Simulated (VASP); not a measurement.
A run of VASP 6.6.1 is set up as follows.

Contents of INCAR:

```
  PREC = Accurate
  ENCUT = 520
  EDIFF = 1E-7
  ISMEAR = 0
  SIGMA = 0.1
  LREAL = Auto
  LASPH = True
  NELM = 100
  ALGO = Fast
  ISIF = 2
  LWAVE = False
  LCHARG = True
  GGA = PE
  LELF = True
  LVHAR = True
  NBANDS = 139
  ISYM = 0
```

File KPOINTS:

```
Automatic mesh
0
Gamma
  3 3 2
```

POSCAR

```
In5Bi7Te5Se7
1.0
   -6.3693583785     -6.4452336397     -0.0496355876
    0.0496964004      6.4451349817      6.3693696534
   -6.2823476524      6.3067567348     -6.2825174190
Se In Te Bi
7 5 5 7
Direct
    0.1733168828      0.3561324258      0.8591289206
    1.0000620624      0.5022730111      0.4777806494
    0.3340688624      0.6654814457      0.1701562154
    0.8232581977      0.6622576743      0.1845937615
    0.6433960881      0.8260552636      0.8591088768
    0.4972954208     -0.0004803397      0.4776995027
    0.3372258722      0.1762685863      0.1845808834
    0.9969863379      0.0024821747      0.0063383295
    0.8281873288      0.1715662541      0.6552881608
    0.3473608469      0.1493809598      0.6517451481
    0.8501022150      0.6522619365      0.6517783510
    0.3300491039      0.6692702651      0.6694728594
    0.6641339589      0.3353798602      0.8509531347
    0.4994292044      0.5000994441      0.5021538838
    0.1614804873      0.8380726002      0.8385131641
    1.0007010132     -0.0011312093      0.4885255801
    0.8282779649      0.1712447735      0.1724240648
    0.4977543019      0.9861844494     -0.0060594317
    0.6640490774      0.3354562873      0.3298252775
    0.1756297089      0.3376202207      0.3314177228
    0.4885430362      0.5110125281      0.9981390023
    0.0132939719      0.5018087295     -0.0060206714
    0.6619183205      0.8239280567      0.3314595434
    0.1690660004      0.8305390233      0.3263440766
```

Potentials or basis: VASP PAW PBE potentials, release 64 (Se, In_d, Te, Bi_d).

Command:

```sh
$ cat potpaw_PBE.64/Se/POTCAR potpaw_PBE.64/In_d/POTCAR potpaw_PBE.64/Te/POTCAR potpaw_PBE.64/Bi_d/POTCAR > POTCAR
$ mpirun -np 1 vasp_std > vasp.out
```

(1) Estimate the band gap on the k mesh.

(2) Estimate the pressure.

(3) Estimate the largest force.

Results:

(1) zero (bands 121 and 122 overlap by 0.58 eV).

(2) 0.0 GPa.

(3) 0.046 eV/Å.

Caveat: spin-orbit coupling is left out, which moves the levels of the heavy elements.

Time and hardware: the PBE single point behind this (24 atoms in its input) took 1.8 h on one MPI rank of virtual AMD Turin. The host was shared with other jobs.
